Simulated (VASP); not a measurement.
PtSe2: single point with PBE+D4

The system is PtSe2, a slab with vacuum.

```
CELL_PARAMETERS angstrom
3.68217 0.00000 0.00000
-1.84109 3.18886 0.00000
0.00000 0.00000 23.78000
ATOMIC_POSITIONS crystal
Se 0.00000 0.00000 0.56595
Se 0.33333 0.66667 0.67813
Pt 0.66667 0.33333 0.62184
```

* Program: VASP 6.6.1
* Task: single point
* Functional: PBE
* Dispersion: D4
* Potentials or basis: VASP PAW PBE potentials, release 64 (Se, Pt)
* Cutoff: 400 eV
* k mesh: 12 × 12 × 1
* Occupations: gaussian, width 0.04 eV
* Spin: no spin polarisation
* Dipole correction: yes
* Further INCAR settings: ALGO = Normal; EDIFF = 1e-06; NBANDS = 18; NELMDL = -8

```yaml
Largest_force: 0.081 eV/Å
Band_gap_on_the_k_mesh: 1.35 eV (least direct gap 1.67 eV)
Dispersion_energy_per_atom: -0.342 eV
```

Forces in eV/Å, atoms in the order of the input:
```
Se   0.000  0.000 -0.065
Se   0.000  0.000 -0.016
Pt   0.000  0.000  0.081
```

Levels at points of the mesh, in eV from the valence-band top:
```tsv
k point	band 7	band 8	band 9	band 10	band 11	band 12	band 13	band 14	band 15	band 16
(0.00, 0.00, 0.00)	-2.95	-1.39	-0.76	0.00	0.00	2.96	2.96	4.49	5.16	5.58
(0.50, 0.00, 0.00)	-2.41	-2.36	-2.00	-1.81	-1.56	2.41	2.68	4.63	6.10	7.53
```

Wall time 2.3 min on 1 thread of Intel Xeon 8481C, on a shared host, peak memory 0.3 GiB.

Caveat: spin-orbit coupling is left out, which moves the levels of the heavy elements.
